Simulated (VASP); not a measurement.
# SnGe5 (P3m1) in VASP: notebook, part 2 of 2

VASP 6.6.1. Earlier steps stand in the parts before.

### Step 4. Single point, r2SCAN (volume changed by +6%)

POSCAR

```
SnGe5
1.0
    4.2204373615      0.0000000000      0.0000000000
   -2.1102186808      3.6550059702      0.0000000000
    0.0000000000      0.0000000000     10.2702734417
Ge Sn
5 1
Direct
    0.0000000000      0.0000000000     -0.0136609198
    0.6666666667      0.3333333333      0.6660040336
    0.3333333333      0.6666666667      0.3471035193
    0.6666666667      0.3333333333      0.9105677718
    0.3333333333      0.6666666667      0.5905532683
    0.0000000000      0.0000000000      0.2494323267
```

INCAR.step1

```
SYSTEM = SnGe5
  PREC = Accurate
  ENCUT = 520
  ISMEAR = -1
  SIGMA = 0.02
  LREAL = .False.
  LASPH = .True.
  NELM = 80
  NBANDS = 51
  GGA = PE
  ALGO = Normal
  EDIFF = 1E-4
  LWAVE = .True.
  LCHARG = .False.
```

INCAR.step2

```
SYSTEM = SnGe5
  PREC = Accurate
  ENCUT = 520
  EDIFF = 1E-6
  ISMEAR = -1
  SIGMA = 0.02
  LREAL = .False.
  LASPH = .True.
  NELM = 80
  ALGO = Normal
  ISIF = 2
  LWAVE = .False.
  LCHARG = .False.
  METAGGA = R2SCAN
  LMIXTAU = .True.
  NBANDS = 51
  ISTART = 1
```

KPOINTS

```
regular mesh
0
Gamma
  6 6 2
  0 0 0
```

Potentials or basis: VASP PAW PBE potentials, release 64 (Ge_d, Sn_d).

The run is started by

```sh
> cat potpaw_PBE.64/Ge_d/POTCAR potpaw_PBE.64/Sn_d/POTCAR > POTCAR
> cp INCAR.step1 INCAR
> mpirun -np 1 vasp_std > vasp.out
> cp INCAR.step2 INCAR
> mpirun -np 1 vasp_std > vasp.out
```

OUTCAR:

```text
SYSTEM = SnGe5
   PREC = Accurate
   ENCUT = 520
   EDIFF = 1E-6
   ISMEAR = -1
   LREAL = .False.
   LASPH = .True.
   NELM = 80
   ISIF = 2
   METAGGA = R2SCAN
   ISTART = 1

 ion  position               nearest neighbor table
   1  0.000  0.000  0.986-   4 2.56   4 2.56   4 2.56   6 2.70
   2  0.667  0.333  0.666-   4 2.51   5 2.56   5 2.56   5 2.56
   3  0.333  0.667  0.347-   5 2.50   6 2.64   6 2.64   6 2.64
   4  0.667  0.333  0.911-   2 2.51   1 2.56   1 2.56   1 2.56
   5  0.333  0.667  0.591-   3 2.50   2 2.56   2 2.56   2 2.56
   6  0.000  0.000  0.249-   3 2.64   3 2.64   3 2.64   1 2.70

  LATTYP: Found a hexagonal cell.
 ALAT       =     4.2204373615
 C/A-ratio  =     2.4334618813

  Lattice vectors:

 A1 = (   4.2204373615,   0.0000000000,   0.0000000000)
 A2 = (  -2.1102186808,   3.6550059702,   0.0000000000)
 A3 = (   0.0000000000,   0.0000000000,  10.2702734417)

Analysis of symmetry for initial positions (statically):
[... 169 lines left out ...]

 E-fermi :   4.2371     XC(G=0): -10.1859

 val. band max:        4.1363824600   @ k =   0.0000   0.0000   0.5000
 cond. band min:       4.3281283796   @ k =   0.0000   0.0000   0.0000
 fundamental gap:      0.1917459196
 Fermi energy:         4.2371058758

 k-point     1 :       0.0000    0.0000    0.0000
  band No.  band energies     occupation
      1     -21.2035      2.00000
      2     -21.2035      2.00000
      3     -21.1967      2.00000
      4     -21.1945      2.00000
      5     -21.1945      2.00000
      6     -21.1554      2.00000
[... 745 lines left out ...]
     50       9.8148      0.00000
     51       9.8438      0.00000

------------------------ aborting loop because EDIFF is reached ----------------------------------------

  FORCE on cell =-STRESS in cart. coord.  units (eV):
  Direction    XX          YY          ZZ          XY          YZ          ZX
  --------------------------------------------------------------------------------------
  -------------------------------------------------------------------------------------
  Total       -3.1979122     -3.1979122     -3.2547057      0.0000000      0.0000000     -0.0000000
  in kB      -32.3407111    -32.3407111    -32.9150673      0.0000000      0.0000000     -0.0000000
  external PRESSURE =     -32.5321632 kB  Pullay stress =       0.0000000 kB

 VOLUME and BASIS-vectors are now :
 -----------------------------------------------------------------------------
  energy-cutoff  :      520.00
  volume of cell :      158.43
      direct lattice vectors                 reciprocal lattice vectors
     4.220437362  0.000000000  0.000000000     0.236942268  0.136798682  0.000000000
    -2.110218681  3.655005970  0.000000000     0.000000000  0.273597364  0.000000000
     0.000000000  0.000000000 10.270273442     0.000000000  0.000000000  0.097368391

 POSITION                                       TOTAL-FORCE (eV/Angst)
 -----------------------------------------------------------------------------------
      0.00000      0.00000     10.12997         0.000000      0.000000      0.012755
      2.11022      1.21834      6.84004        -0.000000     -0.000000      0.023255
     -0.00000      2.43667      3.56485         0.000000      0.000000     -0.067079
      2.11022      1.21834      9.35178         0.000000     -0.000000     -0.029432
     -0.00000      2.43667      6.06514        -0.000000      0.000000     -0.039889
      0.00000      0.00000      2.56174         0.000000      0.000000      0.100389
 -----------------------------------------------------------------------------------
    total drift:                                0.000008     -0.000005      0.009051

  FREE ENERGIE OF THE ION-ELECTRON SYSTEM (eV)
  ---------------------------------------------------
  free  energy   TOTEN  =       -93.7024348451 eV

  energy  without entropy=      -93.7023472776  energy(sigma->0) =      -93.70239106
```

OSZICAR.step1:

```text
N       E                     dE             d eps       ncg     rms          rms(c)
DAV:   1     0.923231297111E+03    0.92323E+03   -0.41045E+04  1621   0.417E+03
DAV:   2     0.168242131458E+03   -0.75499E+03   -0.73433E+03  1428   0.964E+02
DAV:   3    -0.113621918483E+02   -0.17960E+03   -0.17632E+03  1515   0.261E+02
DAV:   4    -0.259829745262E+02   -0.14621E+02   -0.14477E+02  1674   0.839E+01
DAV:   5    -0.263845811175E+02   -0.40161E+00   -0.40090E+00  1594   0.156E+01    0.509E+00
DAV:   6    -0.262250402185E+02    0.15954E+00   -0.22485E-01  2336   0.877E+00    0.296E+00
DAV:   7    -0.261613402038E+02    0.63700E-01   -0.21304E-01  1583   0.470E+00    0.360E-01
DAV:   8    -0.261652690587E+02   -0.39289E-02   -0.40428E-02  1629   0.408E+00    0.177E-01
DAV:   9    -0.261667154192E+02   -0.14464E-02   -0.68053E-03  1813   0.148E+00    0.105E-01
DAV:  10    -0.261674689432E+02   -0.75352E-03   -0.16885E-03  1885   0.638E-01    0.336E-02
DAV:  11    -0.261676440894E+02   -0.17515E-03   -0.53620E-04  1517   0.458E-01    0.138E-02
DAV:  12    -0.261676650762E+02   -0.20987E-04   -0.97118E-05   887   0.147E-01
   1 F= -.26167665E+02 E0= -.26166811E+02  d E =-.170777E-02
```

Wall time 6.3 min (1 thread of Intel Xeon 6975P-C, shared host); peak memory 0.35 GiB.

What came out:

```
Free energy            : -93.7024 eV
Pressure               : -3.3 GPa
Largest force          : 0.100 eV/Å
Band gap on the k mesh : zero (band 42 reaches 4.33 eV, above the bottom of band 43 at 4.14 eV)
```

Forces in eV/Å, atoms in the order of the input:
```
Ge   0.000  0.000  0.013
Ge   0.000  0.000  0.023
Ge   0.000  0.000 -0.067
Ge   0.000  0.000 -0.029
Ge   0.000  0.000 -0.040
Sn   0.000  0.000  0.100
```

Levels at points of the mesh, in eV from the Fermi level:
```tsv
k point	band 39	band 40	band 41	band 42	band 43	band 44	band 45	band 46
(0.00, 0.00, 0.00)	-0.95	-0.80	-0.25	0.09	0.17	0.17	1.04	2.61
(0.50, 0.00, 0.00)	-2.81	-2.71	-1.95	-1.54	0.92	1.10	1.43	1.98
(0.00, 0.00, 0.50)	-0.69	-0.69	-0.20	-0.10	-0.10	0.28	1.59	3.14
(0.50, 0.00, 0.50)	-2.75	-2.37	-1.26	-1.19	0.14	1.03	1.57	2.77
```

Caveat: the PAW data sets were made with another functional, which shifts forces and pressure a little; spin-orbit coupling is left out, which moves the levels of the heavy elements.

### Step 5. Single point, PBE (volume changed by -6%)

INCAR

```
SYSTEM = SnGe5
PREC = Accurate ; ENCUT = 520
EDIFF = 1E-6 ; ISMEAR = -1
SIGMA = 0.02 ; LREAL = .False.
LASPH = .True. ; NELM = 100
ALGO = Normal ; ISIF = 2
LWAVE = .False. ; LCHARG = .True.
GGA = PE ; LELF = .True.
LVHAR = .True. ; NBANDS = 51
```

KPOINTS

```
Automatic mesh
0
Gamma
  6 6 2
  0 0 0
```

POSCAR

```
SnGe5
1.0
    4.1127068120      0.0000000000      0.0000000000
   -2.0563534060      3.5617085775      0.0000000000
    0.0000000000      0.0000000000     10.0052938522
Ge Sn
5 1
Direct
    0.0000000000      0.0000000000     -0.0137062223
    0.6666666667      0.3333333333      0.6658313784
    0.3333333333      0.6666666667      0.3469452632
    0.6666666667      0.3333333333      0.9108861360
    0.3333333333      0.6666666667      0.5907033187
    0.0000000000      0.0000000000      0.2493401259
```

The run is started by

```sh
> cat potpaw_PBE.64/Ge_d/POTCAR potpaw_PBE.64/Sn_d/POTCAR > POTCAR
> mpirun -np 1 vasp_std > vasp.out
```

Wall time 81 s (1 thread of AMD EPYC 9R45 (Zen 5), shared host); peak memory 0.27 GiB.

The run converged. Its results:

* Free energy: -26.0659 eV
* Pressure: 3.8 GPa
* Largest force: 0.083 eV/Å
* Band gap on the k mesh: zero (band 42 reaches 5.27 eV, above the bottom of band 43 at 5.05 eV)

Forces in eV/Å, atoms in the order of the input:
```
Ge   0.000  0.000 -0.018
Ge   0.000  0.000 -0.046
Ge   0.000  0.000  0.048
Ge   0.000  0.000  0.043
Ge   0.000  0.000  0.056
Sn   0.000  0.000 -0.083
```

Stress tensor (GPa, compression positive):
```
3.87 0.00 0.00
0.00 3.87 0.00
0.00 0.00 3.75
```

Levels at points of the mesh, in eV from the Fermi level:
| k point | band 38 | band 39 | band 40 | band 41 | band 42 | band 43 | band 44 | band 45 | band 46 | band 47 |
| --- | --- | --- | --- | --- | --- | --- | --- | --- | --- | --- |
| (0.00, 0.00, 0.00) | -0.98 | -0.98 | -0.53 | -0.25 | 0.11 | 0.18 | 0.18 | 1.07 | 2.49 | 2.49 |
| (0.50, 0.00, 0.00) | -3.02 | -2.92 | -2.81 | -2.03 | -1.60 | 0.65 | 0.83 | 1.34 | 1.90 | 3.55 |
| (0.00, 0.00, 0.50) | -1.48 | -0.73 | -0.73 | -0.22 | -0.11 | -0.11 | 0.33 | 1.60 | 3.03 | 3.03 |
| (0.50, 0.00, 0.50) | -3.51 | -2.86 | -2.47 | -1.28 | -1.23 | 0.13 | 0.78 | 1.32 | 2.60 | 2.75 |

Caveat: spin-orbit coupling is left out, which moves the levels of the heavy elements.

### Step 6. The runs side by side

| level | cell | gap on the mesh (eV) | pressure (GPa) | largest force (eV/Å) |
| --- | --- | --- | --- | --- |
| r2SCAN | a = 4.139, b = 4.139, c = 10.073 Å, angles 90.0, 90.0, 120.0°, 6 atoms | none | 0.0 | 0.01 |
| r2SCAN | a = 4.180, b = 4.180, c = 10.172 Å, angles 90.0, 90.0, 120.0°, 6 atoms | none | -1.8 | 0.05 |
| r2SCAN | a = 4.220, b = 4.220, c = 10.270 Å, angles 90.0, 90.0, 120.0°, 6 atoms | none | -3.3 | 0.10 |
| PBE | a = 4.113, b = 4.113, c = 10.005 Å, angles 90.0, 90.0, 120.0°, 6 atoms | none | 3.8 | 0.08 |

Alike in all rows: task single point; potentials or basis VASP PAW PBE potentials, release 64 (Ge_d, Sn_d); no spin polarisation; k mesh 6 × 6 × 2; cutoff (eV) 520; smearing fermi-dirac 0.02 eV.

Caveats: spin-orbit coupling is left out, which moves the levels of the heavy elements; the PAW data sets were made with another functional, which shifts forces and pressure a little (some runs).

Total energies depend on the potentials used, so only differences within one code and one set of settings carry meaning.
